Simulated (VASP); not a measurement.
# SiW3: single point with PBE

SiW3:

```xyz
4
Lattice="-2.6062 2.6062 2.6062 2.6062 -2.6062 2.6062 2.6062 2.6062 -2.6062" Properties=species:S:1:pos:R:3 pbc="T T T"
Si    0.0000    0.0000    0.0000
W     0.0000    0.0000    2.6062
W     0.0000    2.6062    0.0000
W     2.6062    0.0000    0.0000
```

```
Program             : VASP 6.6.1
Task                : single point
Functional          : PBE
Potentials or basis : VASP PAW PBE potentials, release 64 (Si, W_sv)
Cutoff              : 500 eV
k mesh              : 3 × 3 × 3
Occupations         : fermi-dirac, width 0.1 eV
Spin                : no spin polarisation
```

```yaml
Pressure: -2.4 GPa
Band_gap_on_the_k_mesh: zero (bands 23 and 24 overlap by 0.39 eV)
```

Levels at points of the mesh, in eV from the Fermi level:
| k point | band 20 | band 21 | band 22 | band 23 | band 24 | band 25 | band 26 | band 27 |
| --- | --- | --- | --- | --- | --- | --- | --- | --- |
| (0.00, 0.00, 0.00) | -0.31 | -0.31 | -0.31 | 0.40 | 0.40 | 1.87 | 1.87 | 1.87 |

Wall time 22 s on 1 thread of Intel(R) Xeon(R) Platinum 8259CL CPU @ 2.50GHz (Skylake/Cascade Lake), with other jobs on the host, peak memory 0.2 GiB.

Caveat: the k points lie up to 0.57 Å⁻¹ apart; spin-orbit coupling is left out, which moves the levels of the heavy elements.
